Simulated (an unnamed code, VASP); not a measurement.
**SnO: VASP beside the unnamed code**

```
Sn O
1.0
     3.77039    0.00000    0.00000
     0.00000    3.77039    0.00000
     0.00000    0.00000    4.56337
Sn O
2 2
Direct
  0.00000 0.50000 0.25326
  0.50000 0.00000 0.74674
  0.08439 0.08439 0.00000
  0.50000 0.50000 0.00000
```

Alike in both runs: task single point; functional PBEsol; dispersion D3(BJ); k mesh 12 × 12 × 10; occupations gaussian, width 0.15 eV; no spin polarisation.

|  | VASP | unnamed code |
| --- | --- | --- |
| version | VASP 6.6.1 | unnamed code |
| potentials or method | VASP PAW PBE potentials, release 64 (Sn_d, O) | scalar-relativistic, plane waves, PAW |
| plane-wave cutoff (eV) | 600 | 420 |
| valence electrons in the cell | 40 | 40 |

|  | VASP | unnamed code | unnamed code less VASP |
| --- | --- | --- | --- |
| gap on the k mesh at the Fermi level (eV) | none | none | - |
| pressure (GPa) | 7.3 | 7.1 | -0.19 |
| traceless stress, the component that is largest in VASP (GPa) | 5.12 | 5.01 | -0.109 |
| rms of the force components (eV/Å) | 1.709 | 1.692 | -0.0165 |

VASP's potentials were made for PBE, not for PBEsol. Atom by atom the forces differ by 0.036 eV/Å (rms over components). A gap of «none» marks a metal or a gap that the smearing closes.

How long it took:

- unnamed code: 27 s of wall time on 1 thread of an Intel Xeon 6975P-C (Granite Rapids), started by `dft run input.yaml --threads 1 --pin off --max-ram 2560MiB --backend cpu --events-out ev --progress --plain --runs-dir out`.

Each run was timed once on a shared host, so it is rough. A run may also have computed things that aren't shown. The unnamed code was a development build.
